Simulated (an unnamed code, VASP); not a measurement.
# PbSe: VASP beside the unnamed code

POSCAR

```
PbSe
1.0
    5.1741302537      0.0000000000      0.0000000000
   -2.5870651268      4.4809282423      0.0000000000
    0.0000000000      0.0000000000      6.2132838629
Pb Se
2 2
Direct
    0.3333333333      0.6666666667      0.2500000000
    0.6666666667      0.3333333333      0.7500000000
    0.6666666667      0.3333333333      0.2500000000
    0.3333333333      0.6666666667      0.7500000000
```

Contents of INCAR.step1:

```
PREC = Accurate
ENCUT = 520
EDIFF = 1E-5
ISMEAR = 0
SIGMA = 0.01
LREAL = False
LASPH = True
NELM = 100
ALGO = Normal
ISIF = 2
LWAVE = True
GGA = PE
NBANDS = 28
KPAR = 4
```

The input INCAR.step2:

```
PREC = Accurate
ENCUT = 520
EDIFF = 1E-6
ISMEAR = 0
SIGMA = 0.01
LREAL = False
LASPH = True
NELM = 100
ALGO = Normal
ISIF = 2
LWAVE = False
LCHARG = True
GGA = PE
LHFCALC = True
AEXX = 0.15
PRECFOCK = Normal
LVHAR = True
ISTART = 1
NBANDS = 28
KPAR = 4
```

KPOINTS

```
Automatic mesh
0
Gamma
  6 6 2
```

Input for the unnamed code:

```yaml
crystal:
  lattice:
    - [5.1741302537, 0.0, 0.0]
    - [-2.5870651268, 4.4809282423, 0.0]
    - [0.0, 0.0, 6.2132838629]
  atoms:
    - { symbol: Pb, position: [0.3333333333, 0.6666666667, 0.25] }
    - { symbol: Pb, position: [0.6666666667, 0.3333333333, 0.75] }
    - { symbol: Se, position: [0.6666666667, 0.3333333333, 0.25] }
    - { symbol: Se, position: [0.3333333333, 0.6666666667, 0.75] }
kpoints:
  mp_grid: { grid: [6, 6, 2] }
hamiltonian:
  xc: { exchange: pbe, correlation: pbe, exx: { coeff: 0.15 } }
scf:
  occupations: { method: fixed }
  n_extra_bands: 5
output:
  forces: true
  stress: true
  eigenvalues: true
```

Alike in both runs: task single point; functional PBE-based global hybrid with a share of 0.15 of exact exchange; k mesh 6 × 6 × 2; no spin polarisation.

|  | VASP | unnamed code |
| --- | --- | --- |
| version | VASP 6.6.1 | unnamed code |
| potentials or method | VASP PAW PBE potentials, release 64 (Pb_d, Se) | plane waves |
| plane-wave cutoff (eV) | 520 | 420 |
| occupations | gaussian, width 0.01 eV | fixed |
| valence electrons in the cell | 40 | 60 |

|  | VASP | unnamed code | unnamed code less VASP |
| --- | --- | --- | --- |
| gap on the k mesh at the Fermi level (eV) | 1.84 | 1.82 | -0.014 |
| pressure (GPa) | 0.9 | 1.0 | +0.07 |
| traceless stress, the component that is largest in VASP (GPa) | 2.79 | 2.80 | +0.011 |

VASP's potentials were made for PBE, not for PBE-based global hybrid. VASP's potentials hold 40 valence electrons a cell and the unnamed code's 60, so a difference there can come from the potentials and not from the codes. The unnamed code's warnings: stress exchange threshold loose, stress scf threshold loose.

The k mesh is coarse, so the values compare programs but aren't converged. Neither program's run includes spin-orbit coupling.

How long it took:

|  | VASP | unnamed code |
| --- | --- | --- |
| wall time | not given | 35 s |
| run on | 4 cores (one MPI rank each) | 4 threads |
| processor | Intel Xeon Platinum 8488C (Sapphire Rapids) | Arm Neoverse V1 |
| launch command | `mpirun -np 4 vasp_std > vasp.out` | `dft run input.yaml --threads 4 --pin off --max-ram 3686MiB --backend cpu --events-out ev --progress --plain --runs-dir out` |

Each run was timed once on a host shared with other jobs, which can slow it. A run may also have computed things that aren't shown. The unnamed code was a development build. These times show the scale of the cost.
